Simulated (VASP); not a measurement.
Input of a VASP 6.6.1 run:

File INCAR:

```
PREC     = Accurate       # precision mode
ENCUT    = 600            # plane-wave cutoff, eV
EDIFF    = 1E-7           # SCF threshold, eV
ISMEAR   = 0              # smearing method
SIGMA    = 0.1            # smearing width, eV
LREAL    = F              # projectors in reciprocal space
LASPH    = T              # aspherical terms in the spheres
NELM     = 100            # most SCF steps
ALGO     = Fast           # electronic algorithm
ISIF     = 3              # what is computed and relaxed
LWAVE    = F              # write WAVECAR
LCHARG   = F              # write CHGCAR
GGA      = PE             # functional
IBRION   = 2              # ionic algorithm
NSW      = 100            # ionic steps
EDIFFG   = -0.01          # ionic threshold
KPAR     = 4
```

Contents of KPOINTS:

```
regular mesh
0
Gamma
  18 18 2
```

File POSCAR:

```
Ir4Ru
1.0
    2.7660252345      0.0000000000      0.0000000000
   -1.3830126172      2.3954481206      0.0000000000
    0.0000000000      0.0000000000     21.7831004536
Ru Ir
2 8
Direct
    0.3333333333      0.6666666667      0.2500000000
    0.6666666667      0.3333333333      0.7500000000
    0.3333333333      0.6666666667      0.6522616355
    0.3333333333      0.6666666667      0.8477383645
    0.3333333333      0.6666666667      0.0503272470
    0.3333333333      0.6666666667      0.4496727530
    0.6666666667      0.3333333333      0.9496727530
    0.6666666667      0.3333333333      0.1522616355
    0.6666666667      0.3333333333      0.3477383645
    0.6666666667      0.3333333333      0.5503272470
```

Potentials or basis: VASP PAW PBE potentials, release 64 (Ru_pv, Ir).

Command:

```console
$ cat potpaw_PBE.64/Ru_pv/POTCAR potpaw_PBE.64/Ir/POTCAR > POTCAR
$ mpirun -np 4 vasp_std > vasp.out
```

(1) Predict the space group after relaxing (to 0.1 Å).

(2) Predict the relaxed cell.

(3) Estimate the band gap on the k mesh.

Results:

(1) P6_3/mmc (No. 194).

(2) a = 2.746 Å, b = 2.746 Å, c = 22.075 Å, α = 90.00°, β = 90.00°, γ = 120.00°.

(3) zero (bands 50 and 51 overlap by 2.62 eV).

Caveat: the highest band is partly filled, so the run has too few bands; spin-orbit coupling is left out, which moves the levels of the heavy elements.

Cost: the PBE cell relaxation behind this (10 atoms in its input) needed 63 min on 4 MPI ranks of AMD EPYC 9755. The host was shared with other jobs, which can slow a run.
